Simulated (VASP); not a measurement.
C: single point with PBE+D3(BJ)

C, a slab with vacuum:

```xyz
8
Lattice="4.9314 0.0000 0.0000 -2.4657 4.2707 0.0000 0.0000 0.0000 17.0000" Properties=species:S:1:pos:R:3 pbc="T T T"
C     0.0000    1.4236    4.0000
C    -1.2329    3.5589    4.0000
C     2.4657    1.4236    4.0000
C     1.2329    3.5589    4.0000
C     1.2329    0.7118    4.0000
C     0.0000    2.8471    4.0000
C     3.6986    0.7118    4.0000
C     2.4657    2.8471    4.0000
```

```
Program             : VASP 6.6.1
Task                : single point
Functional          : PBE
Dispersion          : D3(BJ)
Potentials or basis : VASP PAW PBE potentials, release 64 (C)
Cutoff              : 520 eV
k mesh              : 6 × 6 × 1
Occupations         : gaussian, width 0.1 eV
Spin                : no spin polarisation
```

```json
{
 "Band gap on the k mesh": "zero (filled and empty bands touch)",
 "Dispersion energy per atom": "-0.089 eV"
}
```

Levels at points of the mesh, in eV from the Fermi level:
```
           k point  band 14  band 15  band 16  band 17  band 18  band 19
(0.00, 0.00, 0.00)    -2.36    -2.36    -2.36     1.68     1.68     1.68
(0.50, 0.00, 0.00)    -5.06    -2.74    -2.74     2.82     2.82     5.26
```

It took 2 min on 1 thread of Intel Xeon 8481C, with other jobs on the host, peak memory 0.46 GiB.
